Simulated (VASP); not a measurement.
Set up this calculation in VASP 6.6.1, as the native input.

```
Task                   : single point
Functional             : PBE
Potentials or basis    : VASP PAW PBE potentials, release 64 (Li_sv, Tm, H)
Cutoff                 : 750 eV
k mesh                 : 3 × 3 × 2
Occupations            : gaussian, width 0.15 eV
Spin                   : no spin polarisation
Dipole correction      : no
Further INCAR settings : ALGO = Normal; EDIFF = 1e-06; NBANDS = 24
```

The structure of LiTmH4 lies in POSCAR:

```
LiTmH4
1.0
    3.5613282680      0.0000000000      0.0000000000
    0.0000000000      3.5613282680      0.0000000000
    0.0000000000      0.0000000000      6.6671707159
Li Tm H
1 1 4
Direct
    0.5000000000      0.5000000000      0.7034036628
    0.5000000000      0.5000000000      0.1835863731
    0.5000000000      0.0000000000      0.3124516241
    0.0000000000      0.5000000000      0.3124516241
    0.5000000000      0.5000000000      0.4686396043
    0.0000000000      0.0000000000     -0.0514738884
```

These files were run (other wordings do the same):

INCAR

```
ALGO = Normal
EDIFF = 1E-6
ENCUT = 750
GGA = PE
GGA_COMPAT = F
ISIF = 2
ISMEAR = 0
LASPH = T
LCHARG = F
LMAXMIX = 6
LREAL = F
LWAVE = F
NBANDS = 24
NELM = 200
PREC = Accurate
SIGMA = 0.15
```

KPOINTS

```
k-points
0
Gamma
  3 3 2
```

Potentials or basis: VASP PAW PBE potentials, release 64 (Li_sv, Tm, H).

Run with:

```sh
$ cat potpaw_PBE.64/Li_sv/POTCAR potpaw_PBE.64/Tm/POTCAR potpaw_PBE.64/H/POTCAR > POTCAR
$ mpirun -np 1 vasp_std > vasp.out
```

Results of the run:

* Pressure: 1.1 GPa
* Largest force: 0.741 eV/Å
* Band gap on the k mesh: zero (band 15 reaches -0.81 eV, above the bottom of band 16 at -0.96 eV)

Caveat: the k points lie up to 0.59 Å⁻¹ apart; spin-orbit coupling is left out, which moves the levels of the heavy elements; without U or exact exchange the f levels are misplaced, which can close gaps and shift moments and volumes.

Wall time 88 s on 1 thread of Intel(R) Xeon(R) Platinum 8488C (Sapphire Rapids), with other jobs on the host, peak memory 0.25 GiB.
